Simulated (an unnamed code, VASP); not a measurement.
# One calculation of MgO, two programs

```
CELL_PARAMETERS angstrom
3.49395 0.00000 0.00000
-1.74698 3.02585 0.00000
0.00000 0.00000 4.19404
ATOMIC_POSITIONS crystal
Mg 0.66667 0.33333 0.75000
Mg 0.33333 0.66667 0.25000
O 0.66667 0.33333 0.25000
O 0.33333 0.66667 0.75000
```

Alike in both runs: functional PBEsol; k mesh 6 × 6 × 6; occupations gaussian, width 0.02 eV; no spin polarisation.

The unnamed code relaxed the structure, and its values are those at the end. VASP's run is a single point on that final structure, the one shown.

|  | VASP | unnamed code |
| --- | --- | --- |
| version | VASP 6.6.1 | unnamed code |
| potentials or method | VASP PAW PBE potentials, release 64 (Mg, O) | scalar-relativistic, plane waves, PAW |
| plane-wave cutoff (eV) | 520 | 420 |
| valence electrons in the cell | 16 | 32 |

|  | VASP | unnamed code | unnamed code less VASP |
| --- | --- | --- | --- |
| gap on the k mesh at the Fermi level (eV) | 3.27 | 3.27 | +0.004 |
| least direct gap on the mesh (eV) | 3.27 | 3.27 | +0.004 |
| pressure (GPa) | -0.4 | 0.0 | +0.36 |

VASP's potentials were made for PBE, not for PBEsol. VASP's potentials hold 16 valence electrons a cell and the unnamed code's 32, so a difference there can come from the potentials and not from the codes.

Time and hardware:

|  | unnamed code | VASP |
| --- | --- | --- |
| wall time | 10 s | not given |
| run on | 1 thread | 1 core |
| processor | Arm Neoverse V1 | Intel Xeon Platinum 8375C (Ice Lake) |
| launch command | `dft run input.yaml --threads 1 --pin off --max-ram 3072MiB --backend cpu --events-out ev --progress --plain --runs-dir out` | `mpirun -np 1 vasp_std > vasp.out` |

Each run was timed once on a shared host, so it is rough. The unnamed code's time covers its whole relaxation, of 7 steps. The unnamed code was a development build.
